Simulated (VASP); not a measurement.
**Sb: electric field gradients with PBEsol+D3(BJ)**

Sb:

```
Sb
1.0
    -1.89592    1.89592    1.89592
     1.89592   -1.89592    1.89592
     1.89592    1.89592   -1.89592
Sb
1
Direct
  0.00000 0.00000 0.00000
```

* Program: VASP 6.6.1
* Task: electric field gradients
* Functional: PBEsol
* Dispersion: D3(BJ)
* Potentials or basis: VASP PAW PBE potentials, release 64 (Sb)
* Cutoff: 520 eV
* k mesh: 17 × 17 × 17
* Occupations: fermi-dirac, width 0.05 eV
* Spin: non-collinear spin, zero start, spin-orbit coupling
* Starting moments: [[0.0, 0.0, 0.0]] μB
* Dipole correction: no
* Further INCAR settings: ALGO = Normal; EDIFF = 1e-08; NBANDS = 16

| Property | Result |
| --- | --- |
| Pressure | -6.0 GPa |
| Net moment | 0.00 μB per cell |
| Valence electrons inside the program's atomic spheres | Sb 2.33 |
| Dispersion energy per atom | -0.500 eV |

Moments on the atoms (μB; x, y, z):
```
Sb  0.00 0.00 0.00
```

Wall time 3.2 min on 1 thread of Oxide Virtual Turin-like Processor, with other jobs on the host, peak memory 0.24 GiB.

Caveat: three body term missing; without QUAD_EFG the Cq values of the log hold for a quadrupole moment of 1 mb, not for the nuclei; the PAW data sets were made with another functional, which shifts forces and pressure a little.
